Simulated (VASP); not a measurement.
Wanted: the native input for a VASP 6.6.1 run.

```yaml
Task: single point
Functional: LDA
Potentials_or_basis: VASP PAW LDA potentials, release 64 (Li_sv, Nb_sv, O)
Cutoff: 520 eV
k_mesh: 6 × 6 × 6
Occupations: gaussian, width 0.05 eV
Spin: no spin polarisation
Dipole_correction: no
Further_INCAR_settings: ALGO = Normal; EDIFF = 1e-07; NBANDS = 45
```

The structure of LiNbO3 lies in POSCAR:

```
LiNbO3
1.0
    2.5620337041      1.4791908488      4.5184286557
   -2.5620337041      1.4791908488      4.5184286557
    0.0000000000     -2.9583816974      4.5184286558
Li Nb O
2 2 6
Direct
    0.2724459922      0.2275540078      0.3400968990
    0.7724459922      0.7275540078      0.8400968990
    0.0000000000      0.0000000000      0.0000000000
    0.5000000000      0.5000000000      0.5000000000
    0.1254341576      0.3745658424      0.7500000000
    0.7500000000      0.1254341576      0.3745658424
    0.3745658424      0.7500000000      0.1254341576
    0.8745658424      0.6254341576      0.2500000000
    0.2500000000      0.8745658424      0.6254341576
    0.6254341576      0.2500000000      0.8745658424
```

This cell differs from its parent crystal: all Li atoms moved -0.500 Å, as atom 1 towards its neighbour atom 5 (O) at 2.775 Å.

One way to write it, as run:

INCAR

```
ALGO     = Normal         # electronic algorithm
EDIFF    = 1E-7           # SCF threshold, eV
ENCUT    = 520            # plane-wave cutoff, eV
GGA      = CA             # functional
ISIF     = 2              # what is computed and relaxed
ISMEAR   = 0              # smearing method
LASPH    = T              # aspherical terms in the spheres
LCHARG   = F              # write CHGCAR
LREAL    = F              # projectors in reciprocal space
LWAVE    = F              # write WAVECAR
NBANDS   = 45             # bands
NELM     = 80             # most SCF steps
PREC     = Accurate       # precision mode
SIGMA    = 0.05           # smearing width, eV
```

KPOINTS

```
k-points
0
Gamma
  6 6 6
```

Potentials or basis: VASP PAW LDA potentials, release 64 (Li_sv, Nb_sv, O).

The run is started by

```console
$ cat potpaw_LDA.64/Li_sv/POTCAR potpaw_LDA.64/Nb_sv/POTCAR potpaw_LDA.64/O/POTCAR > POTCAR
$ mpirun -np 1 vasp_std > vasp.out
```

It gave:

```json
{"Largest force": "1.919 eV/Å", "Band gap on the k mesh": "2.53 eV (least direct gap 2.66 eV)"}
```

Caveat: the cell differs from its parent crystal (all Li atoms moved -0.500 Å, as atom 1 towards its neighbour atom 5 (O) at 2.775 Å); forces of over 1 eV/Å act on the atoms, so gaps and moduli don't describe the material at rest.

It took 5.4 min on 1 thread of Intel(R) Xeon(R) Platinum 8559C (Emerald Rapids) (shared host), peak memory 0.49 GiB.
